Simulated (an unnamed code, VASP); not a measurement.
## Si7PdC8: VASP beside the unnamed code

INCAR

```
ALGO = Normal ; EDIFF = 1E-6
ENCUT = 700 ; GGA = PS
GGA_COMPAT = False ; ISIF = 2
ISMEAR = 0 ; LASPH = True
LCHARG = False ; LDAU = True
LDAUJ = 0 0 0 ; LDAUL = 2 -1 -1
LDAUPRINT = 1 ; LDAUTYPE = 2
LDAUU = 2 0 0 ; LMAXMIX = 4
LREAL = Auto ; LWAVE = False
NBANDS = 53 ; NELM = 200
PREC = Accurate ; SIGMA = 0.05
```

File KPOINTS:

```
k-points
0
Gamma
  3 3 3
```

File POSCAR:

```
Si7PdC8
1.0
    0.0000000000      4.3580000000      4.3580000000
    4.3580000000      0.0000000000      4.3580000000
    4.3580000000      4.3580000000      0.0000000000
Pd Si C
1 7 8
Direct
    0.9985120068      0.0014817106      0.0001348684
    0.9959776440      0.9993993439      0.5023713880
    0.9960239966      0.5039575895      0.9977614746
    0.9960195893      0.5039464916      0.5023744001
    0.5006153515      0.9994179348      0.9977393167
    0.5005922752      0.9994411165      0.5022896129
    0.5006409381      0.5039571230      0.9977444199
    0.4982886190      0.5017127018      0.5000509255
    0.1331292654      0.1365160330      0.1348897383
    0.1330554484      0.1364773051      0.5957024134
    0.1331867839      0.5970788001      0.1349118402
    0.1239869420      0.6264598039      0.6248269315
    0.5940531588      0.1364707605      0.1347536752
    0.6230374944      0.1274138327      0.6248083382
    0.6230746445      0.6264712122      0.1257393475
    0.6230697129      0.6264859288      0.6248020359
```

Input for the unnamed code:

```yaml
crystal:
  lattice:
    - [0.0, 4.358, 4.358]
    - [4.358, 0.0, 4.358]
    - [4.358, 4.358, 0.0]
  atoms:
    - { symbol: Pd, position: [0.9985120068, 0.0014817106, 0.0001348684] }
    - { symbol: Si, position: [0.995977644, 0.9993993439, 0.502371388] }
    - { symbol: Si, position: [0.9960239966, 0.5039575895, 0.9977614746] }
    - { symbol: Si, position: [0.9960195893, 0.5039464916, 0.5023744001] }
    - { symbol: Si, position: [0.5006153515, 0.9994179348, 0.9977393167] }
    - { symbol: Si, position: [0.5005922752, 0.9994411165, 0.5022896129] }
    - { symbol: Si, position: [0.5006409381, 0.503957123, 0.9977444199] }
    - { symbol: Si, position: [0.498288619, 0.5017127018, 0.5000509255] }
    - { symbol: C, position: [0.1331292654, 0.136516033, 0.1348897383] }
    - { symbol: C, position: [0.1330554484, 0.1364773051, 0.5957024134] }
    - { symbol: C, position: [0.1331867839, 0.5970788001, 0.1349118402] }
    - { symbol: C, position: [0.123986942, 0.6264598039, 0.6248269315] }
    - { symbol: C, position: [0.5940531588, 0.1364707605, 0.1347536752] }
    - { symbol: C, position: [0.6230374944, 0.1274138327, 0.6248083382] }
    - { symbol: C, position: [0.6230746445, 0.6264712122, 0.1257393475] }
    - { symbol: C, position: [0.6230697129, 0.6264859288, 0.6248020359] }
basis:
  ecutwfc: 420
  ecutrho_ratio: 4
kpoints:
  mp_grid: { grid: [3, 3, 3] }
hamiltonian:
  xc: pbesol
  hubbard: { sites: [{ site: 0, l: d, u_eff: 2.0 }] }
scf:
  occupations: { method: gaussian, width: 0.05 }
  lower_state_search: "off"
  max_iter: 150
output:
  forces: true
  stress: true
  eigenvalues: true
  populations: true
  hubbard: { sites: [{ site: 0, l: d }] }
```

Alike in both runs: task single point; functional PBEsol; k mesh 3 × 3 × 3; occupations gaussian, width 0.05 eV; no spin polarisation; Hubbard terms Pd d U = 2.0 eV.

|  | VASP | unnamed code |
| --- | --- | --- |
| version | VASP 6.6.1 | unnamed code |
| potentials or method | VASP PAW PBE potentials, release 64 (Pd_sv_GW, Si, C) | scalar-relativistic, plane waves, PAW |
| plane-wave cutoff (eV) | 700 | 420 |
| valence electrons in the cell | 78 | 78 |

The unnamed code gave:

```
gap on the k mesh at the Fermi level (eV) : none
pressure (GPa)                            : 7.5
rms of the force components (eV/Å)        : 0.002
```

**Question.** Estimate VASP's values.

**Answer.** gap on the k mesh at the Fermi level (eV): none; pressure (GPa): 7.4; rms of the force components (eV/Å): 0.059.

VASP's potentials were made for PBE, not for PBEsol. The programs project onto different local orbitals, so the same U acts differently, and such runs can settle in different states. Atom by atom the forces differ by 0.058 eV/Å (rms over components). A gap of «none» marks a metal or a gap that the smearing closes. The unnamed code's warnings: filled band counts differ across k points.

The k mesh is coarse, so the values compare programs but aren't converged.

Cost of the runs:

- unnamed code: 3.5 s of wall time on 4 threads of an Intel Xeon 6975P-C (Granite Rapids), started by `dft run input.yaml --threads 4 --pin off --max-ram 8192MiB --backend cpu --events-out ev --progress --plain --runs-dir out`.

Each run was timed once on a shared host, so it is rough. A run may also have computed things that aren't shown. The unnamed code was a development build. These times show the scale of the cost.
